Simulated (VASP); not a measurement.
A run of VASP 6.6.1:

Contents of INCAR:

```
SYSTEM = FeSi
PREC = Accurate
ENCUT = 600
EDIFF = 1E-6
ISMEAR = 0
SIGMA = 0.01
LREAL = .FALSE.
LASPH = .TRUE.
NELM = 120
ALGO = Normal
ISIF = 2
LWAVE = .FALSE.
LCHARG = .FALSE.
GGA = PS
NBANDS = 34
GGA_COMPAT = .FALSE.
```

KPOINTS

```
regular mesh
0
G
  4 4 4
  0 0 0
```

The input POSCAR:

```
FeSi
1.0
    4.4033888676      0.0000000000      0.0000000000
    0.0000000000      4.4033888676      0.0000000000
    0.0000000000      0.0000000000      4.4033888676
Fe Si
4 4
Direct
    0.8631439300      0.6368560700      0.3631439300
    0.6368560700      0.3631439300      0.8631439300
    0.3631439300      0.8631439300      0.6368560700
    0.1368560700      0.1368560700      0.1368560700
    0.1590252797      0.3409747203      0.6590252797
    0.3409747203      0.6590252797      0.1590252797
    0.6590252797      0.1590252797      0.3409747203
    0.8409747203      0.8409747203      0.8409747203
```

Potentials or basis: VASP PAW PBE potentials, release 64 (Fe, Si).

The run is started by

```sh
$ cat potpaw_PBE.64/Fe/POTCAR potpaw_PBE.64/Si/POTCAR > POTCAR
$ mpirun -np 1 vasp_std > vasp.out
```

Hardware: 1 thread of Intel(R) Xeon(R) Processor (Emerald Rapids) (shared host).

How long does it take, and how much memory?

Run time: 34 s on 1 thread of Intel(R) Xeon(R) Processor (Emerald Rapids), on a shared host, peak memory 0.21 GiB. Counts: scf iterations 15, k points 11.
